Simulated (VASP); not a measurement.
SnP4: single point with PBE

SnP4:

```
Sn P
1.0
     0.00000    3.77420    3.77420
     3.77420    0.00000    3.77420
     3.77420    3.77420    0.00000
Sn P
1 4
Direct
  0.25000 0.25000 0.25000
  0.61139 0.61139 0.61139
  0.61139 0.61139 0.16583
  0.61139 0.16583 0.61139
  0.16583 0.61139 0.61139
```

The cell was generated, and may not be a known phase.

| Quantity | Value |
| --- | --- |
| Program | VASP 6.6.1 |
| Task | single point |
| Functional | PBE |
| Potentials or basis | VASP PAW PBE potentials, release 64 (Sn_d, P) |
| Cutoff | 500 eV |
| k mesh | 4 × 4 × 4 |
| Occupations | gaussian, width 0.2 eV |
| Spin | no spin polarisation |

```json
{"Pressure": "-0.2 GPa", "Largest force": "0.086 eV/Å", "Band gap on the k mesh": "zero (bands 17 and 18 overlap by 1.66 eV)"}
```

Forces in eV/Å, atoms in the order of the input:
```
Sn   0.000  0.000  0.000
P   -0.049 -0.049 -0.049
P    0.049  0.049 -0.049
P    0.049 -0.049  0.049
P   -0.049  0.049  0.049
```

Levels at points of the mesh, in eV from the Fermi level:
| k point | band 13 | band 14 | band 15 | band 16 | band 17 | band 18 | band 19 | band 20 | band 21 | band 22 |
| --- | --- | --- | --- | --- | --- | --- | --- | --- | --- | --- |
| (0.00, 0.00, 0.00) | -5.21 | -5.21 | -3.01 | -3.01 | 0.86 | 0.86 | 0.86 | 3.89 | 3.89 | 3.89 |
| (0.50, 0.00, 0.00) | -4.09 | -2.34 | -1.86 | -1.86 | -0.72 | -0.72 | 0.57 | 1.90 | 3.75 | 3.75 |
| (0.50, 0.50, 0.00) | -2.36 | -2.36 | -2.10 | -1.64 | -0.60 | -0.60 | 0.08 | 1.78 | 2.35 | 3.63 |

Wall time 53 s on 1 thread of Intel(R) Xeon(R) Processor (Emerald Rapids), on a shared host, peak memory 0.24 GiB.

Caveat: the k points lie up to 0.36 Å⁻¹ apart, too coarse for converged energies and pressures of a metal; spin-orbit coupling is left out, which moves the levels of the heavy elements.
